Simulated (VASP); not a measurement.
A run of VASP 6.6.1:

Contents of INCAR:

```
ALGO = Normal
EDIFF = 1E-6
ENCUT = 520
GGA = PE
ISIF = 2
ISMEAR = -1
LASPH = True
LCHARG = False
LREAL = Auto
LWAVE = False
NBANDS = 70
NELM = 60
PREC = Accurate
SIGMA = 0.15
```

The input KPOINTS:

```
k-points
0
Gamma
  2 2 1
```

File POSCAR:

```
Na
1.0
    8.4600000000      0.0000000000      0.0000000000
    4.2300000000      5.9821230000      0.0000000000
    0.0000000000      0.0000000000     20.9731850000
Na
16
Direct
   -0.2500000000      0.5000000000      0.0476799000
    0.2500000000      0.5000000000      0.0476799000
   -0.2500000000      1.0000000000      0.0476799000
    0.2500000000      1.0000000000      0.0476799000
    0.0000000000      0.0000000000      0.1902935000
    0.5000000000      0.0000000000      0.1902935000
    0.0000000000      0.5000000000      0.1902935000
    0.5000000000      0.5000000000      0.1902935000
   -0.2500000000      0.5000000000      0.3329072000
    0.2500000000      0.5000000000      0.3329072000
   -0.2500000000      1.0000000000      0.3329072000
    0.2500000000      1.0000000000      0.3329072000
    0.0000000000      0.0000000000      0.4755208000
    0.5000000000      0.0000000000      0.4755208000
    0.0000000000      0.5000000000      0.4755208000
    0.5000000000      0.5000000000      0.4755208000
```

Potentials or basis: VASP PAW PBE potentials, release 64 (Na_pv).

Run with:

```sh
$ cat potpaw_PBE.64/Na_pv/POTCAR > POTCAR
$ mpirun -np 1 vasp_std > vasp.out
```

Hardware: 1 thread of Intel(R) Xeon(R) Platinum 8488C (Sapphire Rapids), on a shared host.

Q: Estimate the wall time of this run.

A: Run time: 9.6 min on 1 thread of Intel(R) Xeon(R) Platinum 8488C (Sapphire Rapids), with other jobs on the host, peak memory 1 GiB. Counts: scf iterations 18, k points 3.
